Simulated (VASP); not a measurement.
# Mg2C3 (P6/mmm) in VASP: single point with PBE

Aim: the single point of Mg2C3 with PBE.

Everything below comes from runs of VASP 6.6.1. Logs are shortened: lines on timing, memory, paths and dates and some standing lists are left out, and cuts for length are marked.

**1. The cell of the first run**

The structure is hexagonal, space group P6/mmm (No. 191). The conventional cell has a = 3.496 Å, b = 3.496 Å, c = 6.108 Å, α = 90.00°, β = 90.00°, γ = 120.00°. Mg (site symmetry 6mm) has 6 C at 2.40 Å and 2 Mg at 2.83 to 3.28 Å within 3.3 Å. C (site symmetry mmm) has 4 C at 1.75 Å within 2.3 Å.

The cell was generated, and may not be a known phase.

**2. Single point, PBE**

INCAR

```
PREC = Accurate
ENCUT = 600
EDIFF = 1E-6
ISMEAR = 0
SIGMA = 0.2
LREAL = F
LASPH = T
NELM = 120
ALGO = Normal
ISIF = 2
LWAVE = F
LCHARG = T
GGA = PE
LELF = T
LVHAR = T
NBANDS = 16
GGA_COMPAT = F
```

KPOINTS

```
regular mesh
0
Gamma
  5 5 3
```

POSCAR

```
Mg2C3
1.0
    3.4959436167      0.0000000000      0.0000000000
   -1.7479718084      3.0275759823      0.0000000000
    0.0000000000      0.0000000000      6.1083646108
Mg C
2 3
Direct
    0.0000000000      0.0000000000      0.2314859808
    0.0000000000      0.0000000000      0.7685140192
    0.5000000000      0.0000000000      0.5000000000
    0.0000000000      0.5000000000      0.5000000000
    0.5000000000      0.5000000000      0.5000000000
```

Potentials or basis: VASP PAW PBE potentials, release 64 (Mg, C).

Run with:

```sh
cat potpaw_PBE.64/Mg/POTCAR potpaw_PBE.64/C/POTCAR > POTCAR
mpirun -np 1 vasp_std > vasp.out
```

OUTCAR:

```text
PREC = Accurate
   ENCUT = 600
   EDIFF = 1E-6
   ISMEAR = 0
   LREAL = F
   LASPH = T
   NELM = 120
   ISIF = 2
   GGA = PE

 ion  position               nearest neighbor table
   1  0.000  0.000  0.231-   3 2.40   3 2.40   5 2.40   5 2.40   4 2.40   4 2.40   2 2.83   2 3.28

   2  0.000  0.000  0.769-   3 2.40   3 2.40   5 2.40   5 2.40   4 2.40   4 2.40   1 2.83   1 3.28

   3  0.500  0.000  0.500-   4 1.75   4 1.75   5 1.75   5 1.75   1 2.40   1 2.40   2 2.40   2 2.40

   4  0.000  0.500  0.500-   5 1.75   5 1.75   3 1.75   3 1.75   1 2.40   2 2.40   1 2.40   2 2.40

   5  0.500  0.500  0.500-   4 1.75   4 1.75   3 1.75   3 1.75   1 2.40   2 2.40   1 2.40   2 2.40

  LATTYP: Found a hexagonal cell.
 ALAT       =     3.4959436167
 C/A-ratio  =     1.7472720617

  Lattice vectors:

 A1 = (   3.4959436167,   0.0000000000,   0.0000000000)
 A2 = (  -1.7479718084,   3.0275759823,   0.0000000000)
 A3 = (   0.0000000000,   0.0000000000,   6.1083646108)

Analysis of symmetry for initial positions (statically):
=====================================================================
 Subroutine PRICEL returns:
 Original cell was already a primitive cell.

 Routine SETGRP: Setting up the symmetry group for a
 hexagonal supercell.

 Subroutine GETGRP returns: Found 24 space group operations
 (whereof 24 operations were pure point group operations)
 out of a pool of 24 trial point group operations.

The static configuration has the point symmetry D_6h.

Analysis of symmetry for dynamics (positions and initial velocities):
=====================================================================
 Subroutine PRICEL returns:
 Original cell was already a primitive cell.

 Routine SETGRP: Setting up the symmetry group for a
 hexagonal supercell.

 Subroutine GETGRP returns: Found 24 space group operations
 (whereof 24 operations were pure point group operations)
 out of a pool of 24 trial point group operations.

The dynamic configuration has the point symmetry D_6h.

 Subroutine INISYM returns: Found 24 space group operations
 (whereof 24 operations are pure point group operations),
 and found     1 'primitive' translations

----------------------------------------------------------------------------------------

                                     Primitive cell

  volume of cell :      64.6524

  direct lattice vectors                    reciprocal lattice vectors
     3.495943617  0.000000000  0.000000000     0.286045803  0.165148622  0.000000000
    -1.747971808  3.027575982  0.000000000     0.000000000  0.330297243  0.000000000
     0.000000000  0.000000000  6.108364611     0.000000000  0.000000000  0.163709939

  length of vectors
     3.495943617  3.495943617  6.108364611     0.330297243  0.330297243  0.163709939

  position of ions in fractional coordinates (direct lattice)
     0.000000000  0.000000000  0.231485981
     0.000000000  0.000000000  0.768514019
     0.500000000  0.000000000  0.500000000
     0.000000000  0.500000000  0.500000000
     0.500000000  0.500000000  0.500000000

  ion indices of the primitive-cell ions
   primitive index   ion index
                 1           1
                 2           2
                 3           3
                 4           4
                 5           5

----------------------------------------------------------------------------------------

 KPOINTS: regular mesh

Automatic generation of k-mesh.
 Grid dimensions read from file:
 generate k-points for:    5    5    3

 Generating k-lattice:

  Cartesian coordinates                     Fractional coordinates (reciprocal lattice)
     0.057209161  0.033029724  0.000000000     0.200000000  0.000000000  0.000000000
     0.000000000  0.066059449  0.000000000     0.000000000  0.200000000  0.000000000
     0.000000000  0.000000000  0.054569980     0.000000000  0.000000000  0.333333333

  Length of vectors
     0.066059449  0.066059449  0.054569980

  Shift w.r.t. Gamma in fractional coordinates (k-lattice)
     0.000000000  0.000000000  0.000000000

 Subroutine IBZKPT returns following result:
 ===========================================

 Found     10 irreducible k-points:

 Following reciprocal coordinates:
            Coordinates               Weight
  0.000000  0.000000  0.000000      1.000000
  0.200000  0.000000  0.000000      6.000000
  0.400000  0.000000  0.000000      6.000000
  0.200000  0.200000  0.000000      6.000000
  0.400000  0.200000  0.000000      6.000000
  0.000000  0.000000  0.333333      2.000000
  0.200000  0.000000  0.333333     12.000000
  0.400000  0.000000  0.333333     12.000000
  0.200000  0.200000  0.333333     12.000000
  0.400000  0.200000  0.333333     12.000000
   k-points           NKPTS =     10   k-points in BZ     NKDIM =     10   number of bands    NBANDS=     16
   number of dos      NEDOS =    301   number of ions     NIONS =      5
   total plane-waves  NPLWV =  39200
   dimension x,y,z NGX =    28 NGY =   28 NGZ =   50
   dimension x,y,z NGXF=    56 NGYF=   56 NGZF=  100
   ions per type =               2   3
   NGX,Y,Z   is equivalent  to a cutoff of  13.32, 13.32, 13.61 a.u.
   NGXF,Y,Z  is equivalent  to a cutoff of  26.63, 26.63, 27.22 a.u.
 SYSTEM =  unknown system
   PREC   = accura    normal or accurate (medium, high low for compatibility)
   ISTART =      0    job   : 0-new  1-cont  2-samecut
   ICHARG =      2    charge: 1-file 2-atom 10-const
   ISPIN  =      1    spin polarized calculation?
   LNONCOLLINEAR =      F non collinear calculations
   LSORBIT =      F    spin-orbit coupling
   LASPH  =      T    aspherical Exc in radial PAW
   ENCUT  =  600.0 eV  44.10 Ry    6.64 a.u.   6.98  6.98 12.20*2*pi/ulx,y,z
   NELM   =    120;   NELMIN=  2; NELMDL= -5     # of ELM steps
   EDIFF  = 0.1E-05   stopping-criterion for ELM
   LREAL  =      F    real-space projection
   EDIFFG = 0.1E-04   stopping-criterion for IOM
   NSW    =      0    number of steps for IOM
   IBRION =     -1    ionic relax: 0-MD 1-quasi-New 2-CG
   NFREE  =      0    steps in history (QN), initial steepest desc. (CG)
   ISIF   =      2    stress and relaxation
   ISYM   =      2    0-nonsym 1-usesym 2-fastsym
   POTIM  = 0.5000    time-step for ionic-motion
   TEBEG  =    0.0;   TEEND  =   0.0 temperature during run
   PSTRESS=    0.0 pullay stress
   NELECT =      16.0000    total number of electrons
   NUPDOWN=      -1.0000    fix difference up-down
   EMIN   =  10.00;   EMAX   =-10.00  energy-range for DOS
   EFERMI =   0.00;   METHOD = LEGACY
   ISMEAR =     0;   SIGMA  =   0.20  broadening in eV -4-tet -1-fermi 0-gaus
   EFERMI_NEDOS =   21; number of points for ismear=-14 and -15
   IALGO  =     38    algorithm
   IMIX   =      4    mixing-type and parameters
     AMIX     =   0.40;   BMIX     =  1.00
     AMIX_MAG =   1.60;   BMIX_MAG =  1.00
  volume/ion in A,a.u.               =      12.93        87.26
  Fermi-wavevector in a.u.,A,eV,Ry     =   1.027827  1.942311 14.373580  1.056428
  Thomas-Fermi vector in A             =   2.161792
   LORBIT       =      0    0 simple, 1 ext, 2 COOP (PROOUT), +10 PAW based schemes
   GGA     = PE    functional components
   LHFCALC =     F    Hartree Fock is set to
   AEXX    =    0.0000 exact exchange contribution
   IVDW    =     0    specifies the selected vdW correction
   LEPSILON=     F    determine dielectric tensor
   LRPA    =     F    only Hartree local field effects (RPA)
 non-spin polarized calculation
 Gauss-broadening in eV      SIGMA  =   0.20
  energy-cutoff  :      600.00
  volume of cell :       64.65
 maximum number of plane-waves:      2168
 NGX is ok and might be reduce to    28
   NGX = 13   NGY = 13   NGZ = 25

 number of electron      16.0000001 magnetization

 Free energy of the ion-electron system (eV)
  ---------------------------------------------------
  ext. energy  EPLUGINS =         0.00000000
  ---------------------------------------------------
  free energy    TOTEN  =       -22.53749876 eV

  energy without entropy =      -22.50756639  energy(sigma->0) =      -22.52253257

 E-fermi :   4.6322     XC(G=0):  -9.6772

 val. band max:        4.6014614965   @ k =   0.2000   0.0000   0.0000
 cond. band min:       4.9301831958   @ k =   0.4000   0.2000   0.0000
 fundamental gap:      0.3287216992
 Fermi energy:         4.6321969539

 k-point     1 :       0.0000    0.0000    0.0000
  band No.  band energies     occupation
      1     -13.6461      2.00000
      2      -5.2951      2.00000
      3      -3.6071      2.00000
      4      -1.0839      2.00000
      5      -1.0839      2.00000
      6       0.2064      2.00000
[... 8 lines left out ...]
     15      14.5250      0.00000
     16      14.8439      0.00000

 k-point     2 :       0.2000    0.0000    0.0000
  band No.  band energies     occupation
      1     -13.1770      2.00000
      2      -6.6955      2.00000
      3      -3.0542      2.00000
      4      -2.5245      2.00000
      5      -2.3242      2.00000
      6       0.8463      2.00000
[... 8 lines left out ...]
     15      12.7529      0.00000
     16      13.4303      0.00000

 k-point     3 :       0.4000    0.0000    0.0000
  band No.  band energies     occupation
      1     -11.8847      2.00000
      2      -9.1678      2.00000
      3      -3.3551      2.00000
      4      -3.1988      2.00000
      5      -1.5441      2.00000
      6       1.6822      2.00000
[... 8 lines left out ...]
     15      11.6582      0.00000
     16      11.7292      0.00000
[... 96 lines left out ...]
 k-point     9 :       0.2000    0.2000    0.3333
  band No.  band energies     occupation
      1     -12.2742      2.00000
      2      -8.3261      2.00000
      3      -5.0167      2.00000
      4      -2.1676      2.00000
      5      -0.5798      2.00000
      6       2.6051      2.00000
[... 8 lines left out ...]
     15      12.6174      0.00000
     16      12.8016      0.00000

 k-point    10 :       0.4000    0.2000    0.3333
  band No.  band energies     occupation
      1     -11.0209      2.00000
      2      -9.9153      2.00000
      3      -5.9616      2.00000
      4      -0.6363      2.00000
      5       0.0446      2.00000
      6       0.6443      2.00000
[... 8 lines left out ...]
     15      11.0750      0.00000
     16      11.6038      0.00000

------------------------ aborting loop because EDIFF is reached ----------------------------------------

  FORCE on cell =-STRESS in cart. coord.  units (eV):
  Direction    XX          YY          ZZ          XY          YZ          ZX
  --------------------------------------------------------------------------------------
  -------------------------------------------------------------------------------------
  Total       -0.2488497     -0.2488497     -0.1801577      0.0000000     -0.0000000      0.0000000
  in kB       -6.1668489     -6.1668489     -4.4645624      0.0000000     -0.0000000      0.0000000
  external PRESSURE =      -5.5994201 kB  Pullay stress =       0.0000000 kB

 VOLUME and BASIS-vectors are now :
 -----------------------------------------------------------------------------
  energy-cutoff  :      600.00
  volume of cell :       64.65
      direct lattice vectors                 reciprocal lattice vectors
     3.495943617  0.000000000  0.000000000     0.286045803  0.165148622  0.000000000
    -1.747971808  3.027575982  0.000000000     0.000000000  0.330297243  0.000000000
     0.000000000  0.000000000  6.108364611     0.000000000  0.000000000  0.163709939

 POSITION                                       TOTAL-FORCE (eV/Angst)
 -----------------------------------------------------------------------------------
      0.00000      0.00000      1.41400        -0.000000      0.000000      0.058275
      0.00000      0.00000      4.69436        -0.000000     -0.000000     -0.058275
      1.74797      0.00000      3.05418         0.000000     -0.000000      0.000000
     -0.87399      1.51379      3.05418         0.000000     -0.000000      0.000000
      0.87399      1.51379      3.05418         0.000000     -0.000000      0.000000
 -----------------------------------------------------------------------------------
    total drift:                                0.000000      0.000000      0.000000

  FREE ENERGIE OF THE ION-ELECTRON SYSTEM (eV)
  ---------------------------------------------------
  free  energy   TOTEN  =       -22.5374987561 eV

  energy  without entropy=      -22.5075663889  energy(sigma->0) =      -22.52253257
```

Wall time 15 s (1 thread of Intel Xeon 8481C, shared host); peak memory 0.19 GiB.

What came out:

```yaml
Free_energy: -22.5375 eV
Pressure: -0.6 GPa
Largest_force: 0.058 eV/Å
Band_gap_on_the_k_mesh: zero (bands 8 and 9 overlap by 1.07 eV)
```

Forces in eV/Å, atoms in the order of the input:
```
Mg   0.000  0.000  0.058
Mg   0.000  0.000 -0.058
C    0.000  0.000  0.000
C    0.000  0.000  0.000
C    0.000  0.000  0.000
```

Levels at points of the mesh, in eV from the Fermi level:
```csv
k point,band 5,band 6,band 7,band 8,band 9,band 10,band 11,band 12
"(0.00, 0.00, 0.00)",-5.72,-4.43,-4.36,-4.36,1.74,1.74,2.96,4.88
```

Caveat: the k points lie up to 0.42 Å⁻¹ apart, too coarse for converged energies and pressures of a metal.

The gap in the log of VASP goes by the Fermi energy; the results here count the filled bands.